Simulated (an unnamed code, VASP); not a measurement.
# Si: VASP beside the unnamed code

INCAR

```
ALGO = Normal
EDIFF = 1E-6
EDIFFG = -0.01
ENCUT = 600
GGA = PE
IBRION = 2
ISIF = 3
ISMEAR = 0
LASPH = True
LCHARG = False
LREAL = False
LWAVE = False
NELM = 60
NSW = 100
PREC = Accurate
SIGMA = 0.1
```

Contents of KPOINTS:

```
k-points
0
Gamma
  10 10 10
```

POSCAR

```
Si
1.0
   -3.4420983603      3.4420983603      2.1774567950
    3.4420983603     -3.4420983603      2.1774567950
    3.4420983603      3.4420983603     -2.1774567950
Si
6
Direct
    0.0000000000      0.0000000000      0.0000000000
    0.7500000000      0.2500000000      0.5000000000
    0.3750000000      0.6250000000      0.7500000000
    0.3750000000      0.1250000000      0.7500000000
    0.3750000000      0.6250000000      0.2500000000
    0.8750000000      0.6250000000      0.2500000000
```

Input for the unnamed code:

```yaml
crystal:
  lattice:
    - [-3.4420983603, 3.4420983603, 2.177456795]
    - [3.4420983603, -3.4420983603, 2.177456795]
    - [3.4420983603, 3.4420983603, -2.177456795]
  atoms:
    - { symbol: Si, position: [0.0, 0.0, 0.0] }
    - { symbol: Si, position: [0.75, 0.25, 0.5] }
    - { symbol: Si, position: [0.375, 0.625, 0.75] }
    - { symbol: Si, position: [0.375, 0.125, 0.75] }
    - { symbol: Si, position: [0.375, 0.625, 0.25] }
    - { symbol: Si, position: [0.875, 0.625, 0.25] }
basis:
  ecutwfc: 420
kpoints:
  mp_grid: { grid: [10, 10, 10] }
hamiltonian:
  xc: pbe
scf:
  occupations: { method: gaussian, width: 0.1 }
output:
  forces: true
  stress: true
  eigenvalues: true
relax:
  adjacent_minimum: "off"
  f_tol: 0.01
  max_steps: 80
  cell: { stress_tol: 0.05 }
```

Alike in both runs: task relaxation of cell and atoms; functional PBE; k mesh 10 × 10 × 10; occupations gaussian, width 0.1 eV; no spin polarisation.

|  | VASP | unnamed code |
| --- | --- | --- |
| version | VASP 6.6.1 | unnamed code |
| potentials or method | VASP PAW PBE potentials, release 64 (Si) | scalar-relativistic, plane waves, PAW |
| plane-wave cutoff (eV) | 600 | 420 |
| valence electrons in the cell | 24 | 24 |

```tsv
	VASP	unnamed code	unnamed code less VASP
gap on the k mesh at the Fermi level, each at its own relaxed structure (eV)	none	none	-
relaxed volume (Å³/atom)	17.18	17.20	+0.014
relaxed length of the cell vector where the two differ most in proportion (Å)	5.332	5.335	+0.0036
```

A gap of «none» marks a metal or a gap that the smearing closes.

Cost of the runs:

|  | VASP | unnamed code |
| --- | --- | --- |
| wall time | not given | 45 s |
| run on | 1 core | 1 thread |
| processor | Intel Xeon 6975P-C (Granite Rapids) | Arm Neoverse V2 |
| launch command | `mpirun -np 1 vasp_std > vasp.out` | `dft run input.yaml --threads 1 --pin off --max-ram 2560MiB --backend cpu --events-out ev --progress --plain --runs-dir out` |

Each time is that of a single run on a shared host, so it is rough. The unnamed code's time covers its whole relaxation, of 4 steps. The unnamed code was a development build. These times show the scale of the cost.
